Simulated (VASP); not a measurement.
# Hf3Si4O16 (a cell with a defect) in VASP: further runs

Hf3Si4O16 (a cell with a defect) is run at these levels: PBE; tasks: single point.

All numbers are computed with VASP 6.6.1; they aren't measurements. Logs are shortened: lines on timing, memory, paths and dates and some standing lists are left out, and cuts for length are marked.

## 1. The cell of the first run

The cell holds a defect, 23 atoms: a = 6.647 Å, b = 6.647 Å, c = 6.015 Å, α = 90.00°, β = 90.00°, γ = 90.00°.

## 2. Single point, PBE

INCAR reads:

```
SYSTEM = Hf3Si4O16
PREC = Accurate
ENCUT = 520
EDIFF = 1E-6
ISMEAR = -1
SIGMA = 0.01
LREAL = .FALSE.
LASPH = .TRUE.
NELM = 120
ALGO = Normal
ISIF = 2
LWAVE = .FALSE.
LCHARG = .FALSE.
GGA = PE
NBANDS = 88
NELECT = 144.0
GGA_COMPAT = .FALSE.
```

KPOINTS reads:

```
Automatic mesh
0
Gamma
  1 1 1
  0.25 0.25 0.25
```

POSCAR reads:

```
Hf3Si4O16
1.0
    6.6465279200      0.0000000000      0.0000000000
    0.0000000000      6.6465279200      0.0000000000
    0.0000000000      0.0000000000      6.0147349600
Hf Si O
3 4 16
Direct
    0.0004694794     -0.0004694794      0.0000000000
   -0.0007373255      0.4974790679      0.2578726101
    0.5025209321      0.0007373255      0.7421273899
   -0.0025112502      0.4972770083      0.7542257985
    0.5027229917      0.0025112502      0.2457742015
    0.0016820406     -0.0016820406      0.5000000000
    0.4974332633      0.5025667367      0.0000000000
    0.0019116660      0.8164149590      0.3183949408
    0.4987590924      0.3016228055      0.8430431140
    0.1698244546      0.4930894903      0.5641696533
    0.6901894212      0.0022431745      0.0691311887
    0.3142891924      0.0007844932      0.0691017095
    0.8183669811      0.4989304637      0.5729423193
   -0.0001994146      0.1795017475      0.3177632156
    0.5032670055      0.7054013966      0.8509730204
    0.2945986034      0.4967329945      0.1490269796
    0.8204982525      0.0001994146      0.6822367844
   -0.0007844932      0.6857108076      0.9308982905
    0.5010695363      0.1816330189      0.4270576807
   -0.0022431745      0.3098105788      0.9308688113
    0.5069105097      0.8301755454      0.4358303467
    0.1835850410     -0.0019116660      0.6816050592
    0.6983771945      0.5012409076      0.1569568860
```

Potentials or basis: VASP PAW PBE potentials, release 64 (Hf_pv, Si, O).

On the command line:

```console
$ cat potpaw_PBE.64/Hf_pv/POTCAR potpaw_PBE.64/Si/POTCAR potpaw_PBE.64/O/POTCAR > POTCAR
$ mpirun -np 1 vasp_std > vasp.out
```

OUTCAR:

```text
SYSTEM = Hf3Si4O16
   PREC = Accurate
   ENCUT = 520
   EDIFF = 1E-6
   ISMEAR = -1
   LREAL = .FALSE.
   LASPH = .TRUE.
   NELM = 120
   ISIF = 2
   GGA = PE
   NELECT = 144.0

 ion  position               nearest neighbor table
   1  0.000  1.000  0.000-  11 2.10  20 2.10  18 2.13  12 2.13  14 2.25  17 2.25   8 2.27  22 2.27
                             6 3.01   6 3.01   2 3.66   3 3.66   3 3.68   2 3.68
   2  0.999  0.497  0.258-  16 2.07  23 2.09  14 2.14   8 2.15  10 2.16  13 2.24  20 2.33  18 2.33
                             4 2.99   4 3.03   1 3.66   1 3.68
   3  0.503  0.001  0.742-  15 2.07   9 2.09  17 2.14  22 2.15  21 2.16  19 2.24  11 2.33  12 2.33
                             5 2.99   5 3.03   1 3.66   1 3.68
   4  0.997  0.497  0.754-  13 1.61  10 1.62  20 1.64  18 1.64   2 2.99   2 3.03
   5  0.503  0.003  0.246-  19 1.61  21 1.62  11 1.64  12 1.64   3 2.99   3 3.03
   6  0.002  0.998  0.500-  14 1.63  17 1.63   8 1.63  22 1.63   1 3.01   1 3.01
   7  0.497  0.503  0.000-  15 1.62  16 1.62   9 1.64  23 1.64
   8  0.002  0.816  0.318-   6 1.63   2 2.15   1 2.27
   9  0.499  0.302  0.843-   7 1.64   3 2.09
  10  0.170  0.493  0.564-   4 1.62   2 2.16
  11  0.690  0.002  0.069-   5 1.64   1 2.10   3 2.33
  12  0.314  0.001  0.069-   5 1.64   1 2.13   3 2.33
  13  0.818  0.499  0.573-   4 1.61   2 2.24
  14  1.000  0.180  0.318-   6 1.63   2 2.14   1 2.25
  15  0.503  0.705  0.851-   7 1.62   3 2.07
  16  0.295  0.497  0.149-   7 1.62   2 2.07
  17  0.820  0.000  0.682-   6 1.63   3 2.14   1 2.25
  18  0.999  0.686  0.931-   4 1.64   1 2.13   2 2.33
  19  0.501  0.182  0.427-   5 1.61   3 2.24
  20  0.998  0.310  0.931-   4 1.64   1 2.10   2 2.33
  21  0.507  0.830  0.436-   5 1.62   3 2.16
  22  0.184  0.998  0.682-   6 1.63   3 2.15   1 2.27
  23  0.698  0.501  0.157-   7 1.64   2 2.09

  LATTYP: Found a simple tetragonal cell.
 ALAT       =     6.6465279200
 C/A-ratio  =     0.9049439094

  Lattice vectors:

 A1 = (   6.6465279200,   0.0000000000,   0.0000000000)
 A2 = (   0.0000000000,   6.6465279200,   0.0000000000)
 A3 = (   0.0000000000,   0.0000000000,   6.0147349600)

Analysis of symmetry for initial positions (statically):
=====================================================================
 Subroutine PRICEL returns:
 Original cell was already a primitive cell.

 Routine SETGRP: Setting up the symmetry group for a
 simple tetragonal supercell.

 Subroutine GETGRP returns: Found  2 space group operations
 (whereof  2 operations were pure point group operations)
 out of a pool of 16 trial point group operations.

The static configuration has the point symmetry C_2 .

Analysis of symmetry for dynamics (positions and initial velocities):
=====================================================================
 Subroutine PRICEL returns:
 Original cell was already a primitive cell.

 Routine SETGRP: Setting up the symmetry group for a
 simple tetragonal supercell.

 Subroutine GETGRP returns: Found  2 space group operations
 (whereof  2 operations were pure point group operations)
 out of a pool of 16 trial point group operations.

The dynamic configuration has the point symmetry C_2 .

 Subroutine INISYM returns: Found  2 space group operations
 (whereof  2 operations are pure point group operations),
 and found     1 'primitive' translations

----------------------------------------------------------------------------------------

                                     Primitive cell

  volume of cell :     265.7089

  direct lattice vectors                    reciprocal lattice vectors
     6.646527920  0.000000000  0.000000000     0.150454495  0.000000000  0.000000000
     0.000000000  6.646527920  0.000000000     0.000000000  0.150454495  0.000000000
     0.000000000  0.000000000  6.014734960     0.000000000  0.000000000  0.166258365

  length of vectors
     6.646527920  6.646527920  6.014734960     0.150454495  0.150454495  0.166258365

  position of ions in fractional coordinates (direct lattice)
     0.000469479  0.999530521  0.000000000
     0.999262675  0.497479068  0.257872610
     0.502520932  0.000737325  0.742127390
     0.997488750  0.497277008  0.754225799
     0.502722992  0.002511250  0.245774201
     0.001682041  0.998317959  0.500000000
[... 15 lines left out ...]
     0.183585041  0.998088334  0.681605059
     0.698377194  0.501240908  0.156956886

  ion indices of the primitive-cell ions
   primitive index   ion index
                 1           1
                 2           2
                 3           3
                 4           4
                 5           5
                 6           6
[... 15 lines left out ...]
                22          22
                23          23

----------------------------------------------------------------------------------------

 KPOINTS: Automatic mesh

Automatic generation of k-mesh.
 Grid dimensions read from file:
 generate k-points for:    1    1    1

[... 44 lines left out ...]
   NSW    =      0    number of steps for IOM
   IBRION =     -1    ionic relax: 0-MD 1-quasi-New 2-CG
   NFREE  =      0    steps in history (QN), initial steepest desc. (CG)
   ISIF   =      2    stress and relaxation
   ISYM   =      2    0-nonsym 1-usesym 2-fastsym
   POTIM  = 0.5000    time-step for ionic-motion
   TEBEG  =    0.0;   TEEND  =   0.0 temperature during run
   PSTRESS=    0.0 pullay stress
   NELECT =     144.0000    total number of electrons
   NUPDOWN=      -1.0000    fix difference up-down
   EMIN   =  10.00;   EMAX   =-10.00  energy-range for DOS
   EFERMI =   0.00;   METHOD = LEGACY
   ISMEAR =    -1;   SIGMA  =   0.01  broadening in eV -4-tet -1-fermi 0-gaus
   EFERMI_NEDOS =   21; number of points for ismear=-14 and -15
   IALGO  =     38    algorithm
   IMIX   =      4    mixing-type and parameters
     AMIX     =   0.40;   BMIX     =  1.00
     AMIX_MAG =   1.60;   BMIX_MAG =  1.00
  volume/ion in A,a.u.               =      11.55        77.96
  Fermi-wavevector in a.u.,A,eV,Ry     =   1.334731  2.522275 24.238857  1.781506
  Thomas-Fermi vector in A             =   2.463489
   LORBIT       =      0    0 simple, 1 ext, 2 COOP (PROOUT), +10 PAW based schemes
   GGA     = PE    functional components
   LHFCALC =     F    Hartree Fock is set to
   AEXX    =    0.0000 exact exchange contribution
   IVDW    =     0    specifies the selected vdW correction
   LEPSILON=     F    determine dielectric tensor
   LRPA    =     F    only Hartree local field effects (RPA)
 non-spin polarized calculation
  energy-cutoff  :      520.00
  volume of cell :      265.71
 maximum number of plane-waves:      7149
 NGX is ok and might be reduce to    50
   NGX = 25   NGY = 25   NGZ = 23

 number of electron     143.9999973 magnetization

 Free energy of the ion-electron system (eV)
  ---------------------------------------------------
  ext. energy  EPLUGINS =         0.00000000
  ---------------------------------------------------
  free energy    TOTEN  =      -184.69625288 eV

  energy without entropy =     -184.68629187  energy(sigma->0) =     -184.69127238

 E-fermi :   2.3663     XC(G=0): -10.5523

 val. band max:        2.3497562498   @ k =  -0.2500  -0.2500   0.2500
 cond. band min:       2.3766001375   @ k =  -0.2500  -0.2500   0.2500
 fundamental gap:      0.0268438876
 Fermi energy:         2.3662518466

 k-point     1 :       0.2500    0.2500    0.2500
  band No.  band energies     occupation
      1     -27.7267      2.00000
      2     -27.7034      2.00000
      3     -27.6994      2.00000
      4     -27.3099      2.00000
      5     -27.3032      2.00000
      6     -27.2709      2.00000
[... 76 lines left out ...]
     83       9.4297      0.00000
     84       9.6117      0.00000

 k-point     2 :      -0.2500    0.2500    0.2500
  band No.  band energies     occupation
      1     -27.7269      2.00000
      2     -27.7014      2.00000
      3     -27.7013      2.00000
      4     -27.3097      2.00000
      5     -27.3034      2.00000
      6     -27.2709      2.00000
[... 76 lines left out ...]
     83       9.4621      0.00000
     84       9.5882      0.00000

 k-point     3 :      -0.2500   -0.2500    0.2500
  band No.  band energies     occupation
      1     -27.7267      2.00000
      2     -27.7035      2.00000
      3     -27.6994      2.00000
      4     -27.3098      2.00000
      5     -27.3033      2.00000
      6     -27.2709      2.00000
[... 76 lines left out ...]
     83       9.4955      0.00000
     84       9.6296      0.00000
 [bands above 84 left out]

------------------------ aborting loop because EDIFF is reached ----------------------------------------

  FORCE on cell =-STRESS in cart. coord.  units (eV):
  Direction    XX          YY          ZZ          XY          YZ          ZX
  --------------------------------------------------------------------------------------
  -------------------------------------------------------------------------------------
  Total       19.0943487     19.0943487     21.5474428      0.3037548      0.1549331      0.1549330
  in kB      115.1355050    115.1355050    129.9272236      1.8315872      0.9342189      0.9342184
  external PRESSURE =     120.0660779 kB  Pullay stress =       0.0000000 kB

 VOLUME and BASIS-vectors are now :
 -----------------------------------------------------------------------------
  energy-cutoff  :      520.00
  volume of cell :      265.71
      direct lattice vectors                 reciprocal lattice vectors
     6.646527920  0.000000000  0.000000000     0.150454495  0.000000000  0.000000000
     0.000000000  6.646527920  0.000000000     0.000000000  0.150454495  0.000000000
     0.000000000  0.000000000  6.014734960     0.000000000  0.000000000  0.166258365

 POSITION                                       TOTAL-FORCE (eV/Angst)
 -----------------------------------------------------------------------------------
      0.00312      6.64341      0.00000         0.145434     -0.145434      0.000000
      6.64163      3.30651      1.55104        -0.167073      0.094083     -0.015528
      3.34002      0.00490      4.46370        -0.094083      0.167073      0.015528
      6.62984      3.30517      4.53647        -0.073564      0.097241      0.077442
      3.34136      0.01669      1.47827        -0.097241      0.073564     -0.077442
      0.01118      6.63535      3.00737         0.026131     -0.026131      0.000000
[... 15 lines left out ...]
      1.22020      6.63382      4.09967         0.118113      0.025608      0.101768
      4.64178      3.33151      0.94405         0.166162     -0.074926     -0.039185
 -----------------------------------------------------------------------------------
    total drift:                               -0.000124      0.000124      0.000000

  FREE ENERGIE OF THE ION-ELECTRON SYSTEM (eV)
  ---------------------------------------------------
  free  energy   TOTEN  =      -184.6962528827 eV

  energy  without entropy=     -184.6862918699  energy(sigma->0) =     -184.69127238
```

Run time: 4 min. Hardware: 1 thread of Intel Xeon 8481C, shared host; peak memory 0.36 GiB.

What came out:

```
Free energy   : -184.6963 eV
Largest force : 0.378 eV/Å
```

Forces on the atoms (eV/Å):
```
Hf   0.145 -0.145  0.000
Hf  -0.167  0.094 -0.016
Hf  -0.094  0.167  0.016
Si  -0.074  0.097  0.077
Si  -0.097  0.074 -0.077
Si   0.026 -0.026  0.000
Si   0.267 -0.267  0.000
O   -0.026 -0.118 -0.102
O    0.075 -0.166  0.039
O    0.090  0.057 -0.013
O    0.121 -0.008 -0.137
O   -0.165 -0.038 -0.032
O    0.014 -0.019 -0.230
O   -0.004  0.118 -0.127
O   -0.092  0.195 -0.167
O   -0.195  0.092  0.167
O   -0.118  0.004  0.127
O    0.038  0.165  0.032
O    0.019 -0.014  0.230
O    0.008 -0.121  0.137
O   -0.057 -0.090  0.013
O    0.118  0.026  0.102
O    0.166 -0.075 -0.039
```

Levels at points of the mesh, in eV from the Fermi level:
| k point | band 69 | band 70 | band 71 | band 72 | band 73 | band 74 | band 75 | band 76 |
| --- | --- | --- | --- | --- | --- | --- | --- | --- |
| (0.25, 0.25, 0.25) | -0.28 | -0.18 | -0.12 | -0.02 | 0.07 | 5.02 | 5.38 | 5.51 |

Caveat: the cell carries a net charge on a neutralising background, which shifts energy and pressure; the cell is charged against a uniform background, so pressure and absolute levels hang on convention; spin-orbit coupling is left out, which moves the levels of the heavy elements.

## 3. Single point, PBE

INCAR reads:

```
PREC = Accurate
ENCUT = 520
EDIFF = 1E-6
ISMEAR = -1
SIGMA = 0.01
LREAL = False
LASPH = True
NELM = 120
ALGO = Normal
ISIF = 2
LWAVE = False
LCHARG = False
GGA = PE
NBANDS = 88
NELECT = 144.0
GGA_COMPAT = False
```

KPOINTS is that of step 2.

POSCAR, as its differences from that of step 2:

```diff
@@ -2,5 +2,5 @@
 1.0
-    6.6465279200      0.0000000000      0.0000000000
-    0.0000000000      6.6465279200      0.0000000000
-    0.0000000000      0.0000000000      6.0147349600
+    6.6465279248      0.0000000000      0.0000000000
+    0.0000000000      6.6465279248      0.0000000000
+    0.0000000000      0.0000000000      6.0147349639
 Hf Si O
```

Potentials or basis: VASP PAW PBE potentials, release 64 (Hf_pv, Si, O).

On the command line:

```console
$ cat potpaw_PBE.64/Hf_pv/POTCAR potpaw_PBE.64/Si/POTCAR potpaw_PBE.64/O/POTCAR > POTCAR
$ mpirun -np 1 vasp_std > vasp.out
```

Wall time 2.2 min (1 thread of Intel Xeon (Emerald Rapids), shared host); peak memory 0.37 GiB.

Results (log left out):

* Free energy: -184.6963 eV
* Largest force: 0.378 eV/Å

Forces in eV/Å, atoms in the order of the input:
```
Hf   0.145 -0.145  0.000
Hf  -0.167  0.094 -0.016
Hf  -0.094  0.167  0.016
Si  -0.074  0.097  0.077
Si  -0.097  0.074 -0.077
Si   0.026 -0.026  0.000
Si   0.267 -0.267  0.000
O   -0.026 -0.118 -0.102
O    0.075 -0.166  0.039
O    0.090  0.057 -0.013
O    0.121 -0.008 -0.137
O   -0.165 -0.038 -0.032
O    0.014 -0.019 -0.230
O   -0.004  0.118 -0.127
O   -0.092  0.195 -0.167
O   -0.195  0.092  0.167
O   -0.118  0.004  0.127
O    0.038  0.165  0.032
O    0.019 -0.014  0.230
O    0.008 -0.121  0.137
O   -0.057 -0.090  0.013
O    0.118  0.026  0.102
O    0.166 -0.075 -0.039
```

Levels at points of the mesh, in eV from the Fermi level:
```
           k point  band 70  band 71  band 72  band 73  band 74  band 75
(0.25, 0.25, 0.25)    -0.18    -0.12    -0.02     0.07     5.02     5.38
```

Caveat: the cell carries a net charge on a neutralising background, which shifts energy and pressure; the cell is charged against a uniform background, so pressure and absolute levels hang on convention; spin-orbit coupling is left out, which moves the levels of the heavy elements.

## 4. Single point, PBE

INCAR reads:

```
SYSTEM = Hf3Si4O16
PREC = Accurate
ENCUT = 520
EDIFF = 1E-6
ISMEAR = 0
SIGMA = 0.01
LREAL = .False.
LASPH = .True.
NELM = 120
ALGO = Normal
ISIF = 2
LWAVE = .False.
LCHARG = .True.
GGA = PE
LELF = .True.
LVHAR = .True.
NELECT = 146.0
NBANDS = 88
GGA_COMPAT = .False.
```

KPOINTS is that of step 3.

POSCAR reads:

```
Hf3Si4O16
1.0
    6.6465279200      0.0000000000      0.0000000000
    0.0000000000      6.6465279200      0.0000000000
    0.0000000000      0.0000000000      6.0147349600
Hf Si O
3 4 16
Direct
   -0.0007390533      0.0007390533      0.0000000000
   -0.0001549786      0.4997986437      0.2662944389
    0.5002013563      0.0001549786      0.7337055611
    0.0003524057      0.5002720520      0.7436684080
    0.4997279480     -0.0003524057      0.2563315920
    0.0000471483     -0.0000471483      0.5000000000
    0.5001558524      0.4998441476      0.0000000000
    0.0005620306      0.8192078964      0.3194351508
    0.5005378352      0.2917954925      0.8538180288
    0.1821723096      0.5003862858      0.5674372639
    0.6925114285      0.0005337821      0.0802163806
    0.3077227602      0.0006810083      0.0792417703
    0.8185989055      0.5003518042      0.5671609244
    0.0003421579      0.1810164246      0.3200031330
    0.5003124617      0.7083778740      0.8548770360
    0.2916221260      0.4996875383      0.1451229640
    0.8189835754     -0.0003421579      0.6799968670
   -0.0006810083      0.6922772398      0.9207582297
    0.4996481958      0.1814010945      0.4328390756
   -0.0005337821      0.3074885715      0.9197836194
    0.4996137142      0.8178276904      0.4325627361
    0.1807921036     -0.0005620306      0.6805648492
    0.7082045075      0.4994621648      0.1461819712
```

On the command line:

```console
$ cat potpaw_PBE.64/Hf_pv/POTCAR potpaw_PBE.64/Si/POTCAR potpaw_PBE.64/O/POTCAR > POTCAR
$ mpirun -np 1 vasp_std > vasp.out
```

It took 2.4 min on 1 thread of Intel Xeon Platinum 8259CL at 2.50GHz (Skylake/Cascade Lake), shared host; peak memory 0.36 GiB.

The run converged. Its results:

```yaml
Free_energy: -179.4293 eV
Largest_force: 0.213 eV/Å
```

Forces in eV/Å, atoms in the order of the input:
```
Hf   0.090 -0.090  0.000
Hf   0.018  0.057  0.029
Hf  -0.057 -0.018 -0.029
Si  -0.025  0.026  0.082
Si  -0.026  0.025 -0.082
Si   0.045 -0.045  0.000
Si   0.002 -0.002  0.000
O   -0.021 -0.111 -0.119
O    0.000 -0.173 -0.055
O    0.014 -0.009 -0.144
O    0.124 -0.015 -0.104
O   -0.142 -0.017 -0.085
O   -0.017 -0.006 -0.147
O   -0.012  0.134 -0.145
O    0.012  0.199 -0.074
O   -0.199 -0.012  0.074
O   -0.134  0.012  0.145
O    0.017  0.142  0.085
O    0.006  0.017  0.147
O    0.015 -0.124  0.104
O    0.009 -0.014  0.144
O    0.111  0.021  0.119
O    0.173  0.000  0.055
```

Levels at points of the mesh, in eV from the Fermi level:
| k point | band 69 | band 70 | band 71 | band 72 | band 73 | band 74 | band 75 | band 76 | band 77 | band 78 |
| --- | --- | --- | --- | --- | --- | --- | --- | --- | --- | --- |
| (0.25, 0.25, 0.25) | -0.40 | -0.33 | -0.22 | -0.13 | -0.06 | 4.26 | 4.72 | 4.83 | 4.96 | 5.01 |

Caveat: the cell carries a net charge on a neutralising background, which shifts energy and pressure; the cell is charged against a uniform background, so pressure and absolute levels hang on convention; spin-orbit coupling is left out, which moves the levels of the heavy elements.
